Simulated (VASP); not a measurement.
Input of a VASP 6.6.1 run:

The input INCAR:

```
  PREC = Accurate
  ENCUT = 600
  EDIFF = 1E-6
  ISMEAR = -1
  SIGMA = 0.05
  LREAL = F
  LASPH = T
  NELM = 200
  ALGO = Normal
  ISIF = 2
  LWAVE = F
  LCHARG = T
  ISPIN = 2
  MAGMOM = 2 2 0 0 0 0
  LORBIT = 11
  LMAXMIX = 4
  GGA = RE
  IVDW = 12
  LELF = T
  LVHAR = T
  NBANDS = 38
  GGA_COMPAT = F
```

File KPOINTS:

```
regular mesh
0
Gamma
  6 6 9
```

POSCAR

```
VO2
1.0
    4.5956009987      0.0000000000      0.0000000000
    0.0000000000      4.5956009987      0.0000000000
    0.0000000000      0.0000000000      3.1041602572
V O
2 4
Direct
    0.5000000000      0.5000000000      0.5000000000
    0.0000000000      0.0000000000      0.0000000000
    0.2003580000      0.7996420000      0.5000000000
    0.7996420000      0.2003580000      0.5000000000
    0.7003580000      0.7003580000      0.0000000000
    0.2996420000      0.2996420000      0.0000000000
```

Potentials or basis: VASP PAW PBE potentials, release 64 (V_sv, O).

Launch:

```sh
$ cat potpaw_PBE.64/V_sv/POTCAR potpaw_PBE.64/O/POTCAR > POTCAR
$ mpirun -np 1 vasp_std > vasp.out
```

Task: Estimate the site moments.

Result: V +1.13; O -0.09 μB.

Task: What does it give for the band gap on the k mesh?

Result: Zero (filled and empty bands overlap).

Task: Predict the largest force.

Result: 0.224 eV/Å.

Task: What does it give for the dispersion energy per atom?

Result: -0.421 eV.

Stress tensor (GPa, compression positive):
```
-16.68   0.00   0.00
  0.00 -16.68   0.00
  0.00   0.00 -31.44
```

Caveat: the stress differs along the axes, from -31 to -17 GPa; the PAW data sets were made with another functional, which shifts forces and pressure a little; semilocal functionals often make such compounds metallic where correlation or magnetic order opens a gap, which also shifts bond lengths. With open d or f shells a metallic result of revPBE can be an artefact of self-interaction; +U or a hybrid may open a gap.

Time and hardware: the revPBE+D3(BJ) single point behind this (6 atoms in its input) needed 10 min on one MPI rank of virtual AMD Turin. The host was shared with other jobs.
